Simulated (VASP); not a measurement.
# PaBr3 (Pm-3m) in VASP: further runs

The runs below take PaBr3 through single point, with PBE+U.

All numbers are computed with VASP 6.6.1; they aren't measurements. Logs are shortened: lines on timing, memory, paths and dates and some standing lists are left out, and cuts for length are marked.

## (1) The cell of the first run

It takes space group Pm-3m (No. 221, cubic). The conventional cell has a = 6.286 Å, b = 6.286 Å, c = 6.286 Å, α = 90.00°, β = 90.00°, γ = 90.00°. Within 4.1 Å of Pa (site symmetry m-3m) lie 6 Br at 3.14 Å. Br (site symmetry 4/mmm) has 2 Pa at 3.14 Å within 4.1 Å.

## (2) Single point, PBE+U, collinear spin

File INCAR:

```
SYSTEM = PaBr3
ALGO = Normal
EDIFF = 1E-7
ENCUT = 520
GGA = PE
ISIF = 2
ISMEAR = 0
ISPIN = 2
LASPH = .True.
LCHARG = .False.
LDAU = .True.
LDAUJ = 0 0
LDAUL = 3 -1
LDAUPRINT = 1
LDAUTYPE = 2
LDAUU = 3 0
LMAXMIX = 6
LORBIT = 11
LREAL = .False.
LWAVE = .False.
MAGMOM = 2 0 0 0
NBANDS = 29
NELM = 150
PREC = Accurate
SIGMA = 0.05
```

File KPOINTS:

```
k-points
0
Gamma
  4 4 4
  0 0 0
```

File POSCAR:

```
PaBr3
1.0
    6.2861373190      0.0000000000      0.0000000000
    0.0000000000      6.2861373190      0.0000000000
    0.0000000000      0.0000000000      6.2861373190
Pa Br
1 3
Direct
    0.0000000000      0.0000000000      0.0000000000
    0.5000000000      0.0000000000      0.0000000000
    0.0000000000      0.0000000000      0.5000000000
    0.0000000000      0.5000000000      0.0000000000
```

Potentials or basis: VASP PAW PBE potentials, release 64 (Pa, Br).

Started as:

```
cat potpaw_PBE.64/Pa/POTCAR potpaw_PBE.64/Br/POTCAR > POTCAR
mpirun -np 1 vasp_std > vasp.out
```

OUTCAR:

```text
SYSTEM = PaBr3
   EDIFF = 1E-7
   ENCUT = 520
   GGA = PE
   ISIF = 2
   ISMEAR = 0
   ISPIN = 2
   LASPH = .True.
   LORBIT = 11
   LREAL = .False.
   NELM = 150
   PREC = Accurate

 ion  position               nearest neighbor table
   1  0.000  0.000  0.000-   2 3.14   3 3.14   4 3.14   3 3.14   4 3.14   2 3.14
   2  0.500  0.000  0.000-   1 3.14   1 3.14
   3  0.000  0.000  0.500-   1 3.14   1 3.14
   4  0.000  0.500  0.000-   1 3.14   1 3.14

  LATTYP: Found a simple cubic cell.
 ALAT       =     6.2861373190

  Lattice vectors:

 A1 = (   6.2861373190,   0.0000000000,   0.0000000000)
 A2 = (   0.0000000000,   6.2861373190,   0.0000000000)
 A3 = (   0.0000000000,   0.0000000000,   6.2861373190)

Analysis of symmetry for initial positions (statically):
=====================================================================
 Subroutine PRICEL returns:
 Original cell was already a primitive cell.

 Routine SETGRP: Setting up the symmetry group for a
 simple cubic supercell.

 Subroutine GETGRP returns: Found 48 space group operations
 (whereof 48 operations were pure point group operations)
 out of a pool of 48 trial point group operations.

The static configuration has the point symmetry O_h .

Analysis of symmetry for dynamics (positions and initial velocities):
=====================================================================
 Subroutine PRICEL returns:
 Original cell was already a primitive cell.

 Routine SETGRP: Setting up the symmetry group for a
 simple cubic supercell.

 Subroutine GETGRP returns: Found 48 space group operations
 (whereof 48 operations were pure point group operations)
 out of a pool of 48 trial point group operations.

The dynamic configuration has the point symmetry O_h .

Analysis of structural, dynamic, and magnetic symmetry:
=====================================================================
 Subroutine PRICEL returns:
 Original cell was already a primitive cell.

 Routine SETGRP: Setting up the symmetry group for a
 simple cubic supercell.

 Subroutine GETGRP returns: Found 48 space group operations
 (whereof 48 operations were pure point group operations)
 out of a pool of 48 trial point group operations.

The overall configuration has the point symmetry O_h .

 Subroutine INISYM returns: Found 48 space group operations
 (whereof 48 operations are pure point group operations),
 and found     1 'primitive' translations

----------------------------------------------------------------------------------------

                                     Primitive cell

  volume of cell :     248.4000
[... 126 lines left out ...]

  0.2483 -0.0000 -0.3017 -0.0000 -0.0000 -0.0000  0.0000
 -0.0000  0.0000 -0.0000 -0.0000 -0.0000 -0.0000 -0.0000
 -0.3017 -0.0000  0.4041 -0.0000 -0.0000  0.0000 -0.0000
 -0.0000 -0.0000 -0.0000  0.0147  0.0000  0.0000  0.0000
 -0.0000 -0.0000 -0.0000  0.0000  0.4041  0.0000  0.3017
 -0.0000 -0.0000  0.0000  0.0000  0.0000  0.6378 -0.0000
  0.0000 -0.0000 -0.0000  0.0000  0.3017 -0.0000  0.2483

spin component  2

  0.0089  0.0000  0.0041  0.0000  0.0000  0.0000 -0.0000
  0.0000 -0.0000 -0.0000  0.0000 -0.0000  0.0000 -0.0000
  0.0041 -0.0000  0.0068 -0.0000  0.0000 -0.0000  0.0000
  0.0000  0.0000 -0.0000  0.0120 -0.0000 -0.0000 -0.0000
  0.0000 -0.0000  0.0000 -0.0000  0.0068 -0.0000 -0.0041
  0.0000  0.0000 -0.0000 -0.0000 -0.0000  0.0036  0.0000
 -0.0000 -0.0000  0.0000 -0.0000 -0.0041  0.0000  0.0089

 occupancies and eigenvectors

  o = -0.0000  v =  0.0000  0.0000  0.0000  0.0000  0.0000  0.0000  0.0000  0.0000 -1.0000 -0.0000 -0.0000 -0.0000 -0.0000 -0.0000      0.0000  0.0000  0.0000  0.0000  0.0000  0.0000  0.0000  0.0000  0.0000  0.0000  0.0000  0.0000  0.0000  0.0000
  o =  0.0000  v = -0.0000  1.0000 -0.0000  0.0000  0.0000  0.0000 -0.0000  0.0000  0.0000  0.0000  0.0000  0.0000  0.0000  0.0000      0.0000  0.0000  0.0000  0.0000  0.0000  0.0000  0.0000  0.0000  0.0000  0.0000  0.0000  0.0000  0.0000  0.0000
  o =  0.0036  v =  0.0000  0.0000  0.0000  0.0000  0.0000  0.0000  0.0000 -0.0022 -0.0000  0.0029 -0.0000  0.0075  0.9999  0.0058      0.0000  0.0000  0.0000  0.0000  0.0000  0.0000  0.0000  0.0000  0.0000  0.0000  0.0000  0.0000  0.0000  0.0000
  o =  0.0036  v =  0.0000  0.0000  0.0000  0.0000  0.0000  0.0000  0.0000 -0.0063  0.0000  0.0081 -0.0000 -0.7905  0.0095 -0.6123      0.0000  0.0000  0.0000  0.0000  0.0000  0.0000  0.0000  0.0000  0.0000  0.0000  0.0000  0.0000  0.0000  0.0000
  o =  0.0036  v =  0.0000  0.0000  0.0000  0.0000  0.0000  0.0000  0.0000  0.6123  0.0000 -0.7905 -0.0000 -0.0081  0.0037 -0.0063      0.0000  0.0000  0.0000  0.0000  0.0000  0.0000  0.0000  0.0000  0.0000  0.0000  0.0000  0.0000  0.0000  0.0000
  o =  0.0120  v =  0.0000  0.0000  0.0000  0.0000  0.0000  0.0000  0.0000 -0.0000 -0.0000 -0.0000 -0.9999  0.0068 -0.0000 -0.0088      0.0000  0.0000  0.0000  0.0000  0.0000  0.0000  0.0000  0.0000  0.0000  0.0000  0.0000  0.0000  0.0000  0.0000
  o =  0.0120  v =  0.0000  0.0000  0.0000  0.0000  0.0000  0.0000  0.0000 -0.0025  0.0000 -0.0020  0.0111  0.6123 -0.0000 -0.7905      0.0000  0.0000  0.0000  0.0000  0.0000  0.0000  0.0000  0.0000  0.0000  0.0000  0.0000  0.0000  0.0000  0.0000
  o =  0.0120  v =  0.0000  0.0000  0.0000  0.0000  0.0000  0.0000  0.0000  0.7906 -0.0000  0.6124  0.0000  0.0020 -0.0000 -0.0025      0.0000  0.0000  0.0000  0.0000  0.0000  0.0000  0.0000  0.0000  0.0000  0.0000  0.0000  0.0000  0.0000  0.0000
  o =  0.0147  v = -0.0006  0.0000 -0.0005  0.0701 -0.6109 -0.0000  0.7886  0.0000  0.0000  0.0000  0.0000  0.0000  0.0000  0.0000      0.0000  0.0000  0.0000  0.0000  0.0000  0.0000  0.0000  0.0000  0.0000  0.0000  0.0000  0.0000  0.0000  0.0000
  o =  0.0147  v = -0.7906 -0.0000 -0.6124  0.0013  0.0005 -0.0000 -0.0007  0.0000  0.0000  0.0000  0.0000  0.0000  0.0000  0.0000      0.0000  0.0000  0.0000  0.0000  0.0000  0.0000  0.0000  0.0000  0.0000  0.0000  0.0000  0.0000  0.0000  0.0000
  o =  0.0147  v = -0.0011  0.0000 -0.0008 -0.9975 -0.0429  0.0000  0.0554  0.0000  0.0000  0.0000  0.0000  0.0000  0.0000  0.0000      0.0000  0.0000  0.0000  0.0000  0.0000  0.0000  0.0000  0.0000  0.0000  0.0000  0.0000  0.0000  0.0000  0.0000
  o =  0.6378  v =  0.0000 -0.0000  0.0000 -0.0000  0.3128 -0.9184  0.2423  0.0000  0.0000  0.0000  0.0000  0.0000  0.0000  0.0000      0.0000  0.0000  0.0000  0.0000  0.0000  0.0000  0.0000  0.0000  0.0000  0.0000  0.0000  0.0000  0.0000  0.0000
  o =  0.6378  v =  0.6124  0.0000 -0.7906 -0.0000  0.0000 -0.0000  0.0000  0.0000  0.0000  0.0000  0.0000  0.0000  0.0000  0.0000      0.0000  0.0000  0.0000  0.0000  0.0000  0.0000  0.0000  0.0000  0.0000  0.0000  0.0000  0.0000  0.0000  0.0000
  o =  0.6378  v = -0.0000  0.0000 -0.0000 -0.0000 -0.7261 -0.3956 -0.5624  0.0000  0.0000  0.0000  0.0000  0.0000  0.0000  0.0000      0.0000  0.0000  0.0000  0.0000  0.0000  0.0000  0.0000  0.0000  0.0000  0.0000  0.0000  0.0000  0.0000  0.0000

 number of electron      33.9999997 magnetization       1.9999994

 Free energy of the ion-electron system (eV)
  ---------------------------------------------------
  ext. energy  EPLUGINS =         0.00000000
  ---------------------------------------------------
  free energy    TOTEN  =       -17.12033702 eV

  energy without entropy =      -17.10049273  energy(sigma->0) =      -17.11041487

 E-fermi :   0.0216     XC(G=0):  -5.7767

 val. band max:        0.0215391319   @ k =   0.2500   0.2500   0.2500
 cond. band min:       0.0276517293   @ k =   0.2500   0.2500   0.0000
 fundamental gap:      0.0061125974
 Fermi energy:         0.0215669300

 spin component 1

 k-point     1 :       0.0000    0.0000    0.0000
  band No.  band energies     occupation
      1     -42.7106      1.00000
      2     -19.3794      1.00000
      3     -19.3794      1.00000
      4     -19.3793      1.00000
      5     -15.3444      1.00000
      6     -15.2316      1.00000
[... 309 lines left out ...]
     28       4.7378      0.00000
     29       4.7379      0.00000
 Fermi energy:         0.0215669300

 spin component 2

 k-point     1 :       0.0000    0.0000    0.0000
  band No.  band energies     occupation
      1     -41.5968      1.00000
      2     -18.5834      1.00000
      3     -18.5834      1.00000
      4     -18.5834      1.00000
      5     -15.3619      1.00000
      6     -15.2532      1.00000
[... 309 lines left out ...]
     28       4.9303      0.00000
     29       4.9303      0.00000

------------------------ aborting loop because EDIFF is reached ----------------------------------------

  FORCE on cell =-STRESS in cart. coord.  units (eV):
  Direction    XX          YY          ZZ          XY          YZ          ZX
  --------------------------------------------------------------------------------------
  -------------------------------------------------------------------------------------
  Total       -5.0211363     -5.0211363     -5.0211363      0.0000000     -0.0000000      0.0000000
  in kB      -32.3862749    -32.3862749    -32.3862749      0.0000000     -0.0000000      0.0000000
  external PRESSURE =     -32.3862749 kB  Pullay stress =       0.0000000 kB

 VOLUME and BASIS-vectors are now :
 -----------------------------------------------------------------------------
  energy-cutoff  :      520.00
  volume of cell :      248.40
      direct lattice vectors                 reciprocal lattice vectors
     6.286137319  0.000000000  0.000000000     0.159080203  0.000000000  0.000000000
     0.000000000  6.286137319  0.000000000     0.000000000  0.159080203  0.000000000
     0.000000000  0.000000000  6.286137319     0.000000000  0.000000000  0.159080203

 POSITION                                       TOTAL-FORCE (eV/Angst)
 -----------------------------------------------------------------------------------
      0.00000      0.00000      0.00000         0.000000      0.000000      0.000000
      3.14307      0.00000      0.00000         0.000000      0.000000      0.000000
      0.00000      0.00000      3.14307         0.000000      0.000000      0.000000
      0.00000      3.14307      0.00000         0.000000      0.000000      0.000000
 -----------------------------------------------------------------------------------
    total drift:                                0.000000      0.000000      0.000000

  FREE ENERGIE OF THE ION-ELECTRON SYSTEM (eV)
  ---------------------------------------------------
  free  energy   TOTEN  =       -17.1203370151 eV

  energy  without entropy=      -17.1004927336  energy(sigma->0) =      -17.11041487

 total charge

# of ion       s       p       d       f       tot
--------------------------------------------------
    1        2.066   5.759   0.409   1.993  10.227
    2        1.601   3.254   0.004   0.000   4.859
    3        1.601   3.254   0.004   0.000   4.859
    4        1.601   3.254   0.004   0.000   4.859
--------------------------------------------------
tot          6.869  15.522   0.420   1.993  24.804

 magnetization (x)

# of ion       s       p       d       f       tot
--------------------------------------------------
    1        0.015   0.024   0.035   1.902   1.976
    2       -0.001  -0.023   0.002   0.000  -0.023
    3       -0.001  -0.023   0.002   0.000  -0.023
    4       -0.001  -0.023   0.002   0.000  -0.023
--------------------------------------------------
tot          0.011  -0.046   0.040   1.902   1.907
```

It took 85 s on 1 thread of Intel Xeon 6975P-C (Granite Rapids), shared host; peak memory 0.46 GiB.

What came out:

```yaml
Free_energy: -17.1203 eV
Pressure: -3.2 GPa
Band_gap_on_the_k_mesh: zero (filled and empty bands overlap)
Net_moment: 2.00 μB per cell
Site_moments: Pa +1.98; Br -0.02 μB
Valence_electrons_inside_the_program's_atomic_spheres: Pa 10.23; Br 4.86
```

Levels at points of the mesh, in eV from the Fermi level:
Spin up:
| k point | band 15 | band 16 | band 17 | band 18 | band 19 | band 20 | band 21 | band 22 |
| --- | --- | --- | --- | --- | --- | --- | --- | --- |
| (0.00, 0.00, 0.00) | -3.02 | -3.02 | 0.09 | 0.09 | 0.09 | 0.80 | 0.80 | 0.80 |
| (0.50, 0.00, 0.00) | -3.02 | -3.02 | -0.02 | -0.02 | 0.09 | 0.82 | 1.33 | 1.64 |
| (0.50, 0.50, 0.00) | -3.13 | -2.62 | -0.11 | -0.03 | -0.03 | 1.56 | 1.66 | 1.66 |
| (0.50, 0.50, 0.50) | -2.62 | -2.62 | -0.12 | -0.12 | -0.12 | 2.10 | 2.10 | 2.10 |
Spin down:
```
           k point  band 14  band 15  band 16  band 17  band 18  band 19
(0.00, 0.00, 0.00)    -2.98    -2.98    -2.98     1.26     1.26     1.26
(0.50, 0.00, 0.00)    -3.02    -3.01    -3.01     1.29     1.72     2.10
(0.50, 0.50, 0.00)    -3.12    -3.12    -2.64     1.97     2.14     2.14
(0.50, 0.50, 0.50)    -2.64    -2.64    -2.64     2.76     2.76     2.76
```

Eigenvalues of the final occupation matrices:
```tsv
site	spin	trace	eigenvalues
site 1 f	1	1.96	0.00 0.01 0.01 0.01 0.64 0.64 0.64
site 1 f	2	0.05	0.00 0.00 0.00 0.00 0.01 0.01 0.01
```

Caveat: the cell stands under tension; spin-orbit coupling is left out, which moves the levels of the heavy elements.

## (3) Single point, PBE+U, collinear spin

This run uses another cell than the first one, of 51.64 Å³/atom.

File INCAR:

```
SYSTEM = PaBr3
PREC = Accurate
ENCUT = 520
EDIFF = 1E-7
ISMEAR = 0
SIGMA = 0.05
LREAL = .False.
LASPH = .True.
NELM = 150
ALGO = Normal
ISIF = 2
LWAVE = .False.
LCHARG = .False.
ISPIN = 2
MAGMOM = 1.96 0 0 0
LORBIT = 11
LMAXMIX = 6
LDAU = .True.
LDAUTYPE = 2
LDAUL = 3 -1
LDAUU = 3 0
LDAUJ = 0 0
LDAUPRINT = 1
GGA = PE
NBANDS = 29
```

File KPOINTS:

```
Automatic mesh
0
Gamma
  4 4 4
  0 0 0
```

File POSCAR:

```
PaBr3
1.0
    5.9111781107      0.0000000000      0.0000000000
    0.0000000000      5.9111781107      0.0000000000
    0.0000000000      0.0000000000      5.9111781107
Pa Br
1 3
Direct
    0.0000000000      0.0000000000      0.0000000000
    0.5000000000      0.0000000000      0.0000000000
    0.0000000000      0.0000000000      0.5000000000
    0.0000000000      0.5000000000      0.0000000000
```

Potentials or basis: VASP PAW PBE potentials, release 64 (Pa, Br).

Started as:

```
cat potpaw_PBE.64/Pa/POTCAR potpaw_PBE.64/Br/POTCAR > POTCAR
mpirun -np 1 vasp_std > vasp.out
```

OUTCAR:

```text
SYSTEM = PaBr3
   PREC = Accurate
   ENCUT = 520
   EDIFF = 1E-7
   ISMEAR = 0
   LREAL = .False.
   LASPH = .True.
   NELM = 150
   ISIF = 2
   ISPIN = 2
   LORBIT = 11
   GGA = PE

 ion  position               nearest neighbor table
   1  0.000  0.000  0.000-   2 2.96   3 2.96   4 2.96   3 2.96   4 2.96   2 2.96
   2  0.500  0.000  0.000-   1 2.96   1 2.96
   3  0.000  0.000  0.500-   1 2.96   1 2.96
   4  0.000  0.500  0.000-   1 2.96   1 2.96

  LATTYP: Found a simple cubic cell.
 ALAT       =     5.9111781107
[... 897 lines left out ...]
     5.911178111  0.000000000  0.000000000     0.169171015  0.000000000  0.000000000
     0.000000000  5.911178111  0.000000000     0.000000000  0.169171015  0.000000000
     0.000000000  0.000000000  5.911178111     0.000000000  0.000000000  0.169171015

 POSITION                                       TOTAL-FORCE (eV/Angst)
 -----------------------------------------------------------------------------------
      0.00000      0.00000      0.00000         0.000000      0.000000      0.000000
      2.95559      0.00000      0.00000         0.000000      0.000000      0.000000
      0.00000      0.00000      2.95559         0.000000      0.000000      0.000000
      0.00000      2.95559      0.00000         0.000000      0.000000      0.000000
 -----------------------------------------------------------------------------------
    total drift:                                0.000000      0.000000      0.000000

  FREE ENERGIE OF THE ION-ELECTRON SYSTEM (eV)
  ---------------------------------------------------
  free  energy   TOTEN  =       -17.6787911842 eV

  energy  without entropy=      -17.6652066164  energy(sigma->0) =      -17.67199890

 total charge

# of ion       s       p       d       f       tot
--------------------------------------------------
    1        2.083   5.798   0.557   1.970  10.408
    2        1.603   3.287   0.009   0.000   4.898
    3        1.603   3.287   0.009   0.000   4.898
    4        1.603   3.287   0.009   0.000   4.898
--------------------------------------------------
tot          6.892  15.658   0.583   1.970  25.103

 magnetization (x)

# of ion       s       p       d       f       tot
--------------------------------------------------
    1        0.016   0.024   0.062   1.827   1.929
    2       -0.002  -0.026   0.004   0.000  -0.024
    3       -0.002  -0.026   0.004   0.000  -0.024
    4       -0.002  -0.026   0.004   0.000  -0.024
--------------------------------------------------
tot          0.010  -0.054   0.075   1.827   1.858
```

stdout:

```text
POSCAR found type information on POSCAR PaBr
 POSCAR found :  2 types and       4 ions
 scaLAPACK will be used
 LDA part: xc-table for (Slater+PW92), standard interpolation
 POSCAR, INCAR and KPOINTS ok, starting setup
 FFT: planning ... GRIDC
 FFT: planning ... GRID_SOFT
 FFT: planning ... GRID
 WAVECAR not read
 entering main loop
```

Wall time 1.8 min (1 thread of Intel Xeon 6975P-C (Granite Rapids), shared host); peak memory 0.45 GiB.

What came out:

- Free energy: -17.6788 eV
- Pressure: -0.6 GPa
- Band gap on the k mesh: zero (filled and empty bands overlap)
- Net moment: 2.00 μB per cell
- Site moments: Pa +1.93; Br -0.02 μB
- Valence electrons inside the program's atomic spheres: Pa 10.41; Br 4.90

Eigenvalues of the final occupation matrices:
```csv
site,spin,trace,eigenvalues
site 1 f,1,1.91,0.00 0.02 0.02 0.02 0.61 0.61 0.61
site 1 f,2,0.07,0.00 0.01 0.01 0.01 0.02 0.02 0.02
```

Caveat: spin-orbit coupling is left out, which moves the levels of the heavy elements.

(Continued in part 2 of 2.)

The gap in the log of VASP goes by the Fermi energy; the results here count the filled bands.